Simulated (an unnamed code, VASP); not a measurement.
**Hf4N2O in VASP and in the unnamed code**

INCAR

```
  PREC = Accurate
  ENCUT = 520
  EDIFF = 1E-7
  ISMEAR = 0
  SIGMA = 0.2
  LREAL = F
  LASPH = T
  NELM = 80
  ALGO = Normal
  ISIF = 2
  LWAVE = F
  LCHARG = F
  GGA = PE
  NBANDS = 37
```

File KPOINTS:

```
Automatic mesh
0
Gamma
  6 6 2
```

File POSCAR:

```
Hf4N2O
1.0
    3.1787819358      0.0000000000      0.0000000000
   -1.5893909679      2.7529059094      0.0000000000
    0.0000000000      0.0000000000     10.7958158783
Hf N O
4 2 1
Direct
    0.6666666667      0.3333333333      0.8628952479
    0.6666666667      0.3333333333      0.3809751707
    0.3333333333      0.6666666667      0.1371047521
    0.3333333333      0.6666666667      0.6190248293
    1.0000000000      0.0000000000      0.7425833449
    0.0000000000      0.0000000000      0.2574166551
    0.0000000000      0.0000000000      0.0000000000
```

Input for the unnamed code:

```yaml
crystal:
  lattice:
    - [3.1787819358, 0.0, 0.0]
    - [-1.5893909679, 2.7529059094, 0.0]
    - [0.0, 0.0, 10.7958158783]
  atoms:
    - { symbol: Hf, position: [0.6666666667, 0.3333333333, 0.8628952479] }
    - { symbol: Hf, position: [0.6666666667, 0.3333333333, 0.3809751707] }
    - { symbol: Hf, position: [0.3333333333, 0.6666666667, 0.1371047521] }
    - { symbol: Hf, position: [0.3333333333, 0.6666666667, 0.6190248293] }
    - { symbol: "N", position: [1.0, 0.0, 0.7425833449] }
    - { symbol: "N", position: [0.0, 0.0, 0.2574166551] }
    - { symbol: O, position: [0.0, 0.0, 0.0] }
basis:
  ecutwfc: 420
kpoints:
  mp_grid: { grid: [6, 6, 2] }
hamiltonian:
  xc: pbe
scf:
  occupations: { method: gaussian, width: 0.2 }
  lower_state_search: "off"
output:
  forces: true
  stress: true
  eigenvalues: true
```

Alike in both runs: task single point; functional PBE; k mesh 6 × 6 × 2; occupations gaussian, width 0.2 eV; no spin polarisation.

|  | VASP | unnamed code |
| --- | --- | --- |
| version | VASP 6.6.1 | unnamed code |
| potentials or method | VASP PAW PBE potentials, release 64 (Hf_pv, N, O) | scalar-relativistic, plane waves, PAW |
| plane-wave cutoff (eV) | 520 | 420 |
| valence electrons in the cell | 56 | 120 |

```csv
,VASP,unnamed code,unnamed code less VASP
gap on the k mesh at the Fermi level (eV),none,none,-
pressure (GPa),-1.7,0.0,+1.77
"traceless stress, the component that is largest in VASP (GPa)",-0.28,-0.32,-0.044
rms of the force components (eV/Å),0.051,0.022,-0.0295
```

Atom by atom the forces differ by 0.030 eV/Å (rms over components). A gap of «none» marks a metal or a gap that the smearing closes. VASP's potentials hold 56 valence electrons a cell and the unnamed code's 120, so a difference there can come from the potentials and not from the codes.

The k mesh is coarse, so the values compare programs but aren't converged. Spin-orbit coupling is off throughout.

Cost of the runs:

- unnamed code: 7.5 s of wall time on 1 thread of an Arm Neoverse V1, started by `dft run input.yaml --threads 1 --pin off --max-ram 2560MiB --backend cpu --events-out ev --progress --plain --runs-dir out`.

Each time is that of a single run on a shared host, so it is rough. A run may also have computed things that aren't shown. The unnamed code was a development build. These times show the scale of the cost.
